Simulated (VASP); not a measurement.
Crystal: MoSe.

```
CELL_PARAMETERS angstrom
0.00000 2.61016 2.61016
2.61016 0.00000 2.61016
2.61016 2.61016 0.00000
ATOMIC_POSITIONS crystal
Mo 0.00000 0.00000 0.00000
Se 0.50000 0.50000 0.50000
```

Base run:

```yaml
Program: VASP 6.6.1
Functional: PBE
Potentials_or_basis: VASP PAW PBE potentials, release 64 (Mo_sv, Se)
Cutoff: 520 eV
k_mesh: 14 × 14 × 14
Occupations: gaussian, width 0.1 eV
Spin: collinear spin
Starting_moments: "[1.28, 0.02] μB"
Fixed_moment: 1.5 μB
```

Its results: pressure 4.1 GPa; site moments Mo +1.35; Se +0.00 μB.

**Question.** The run is repeated on the same cell with these changes: fixed moment from 1.5 μB to 1.88 μB; moments at the start from [1.28, 0.02] to [1.59, 0.03]. What comes out?

**Answer.** Pressure 6.0 GPa; site moments Mo +1.68; Se +0.01 μB.

Caveats: the cell stands under pressure; the total moment is fixed, so each spin has its own Fermi level and the state may be an excited one.

Time and hardware: of two timed runs behind this (PBE single point; inputs of 2 atoms), the shorter needed 2.2 min of wall time and the longer 2.6 min, on one MPI rank of virtual AMD Turin. Launch command: `mpirun -np 1 vasp_std > vasp.out`. The hosts were shared, so the times are rough.
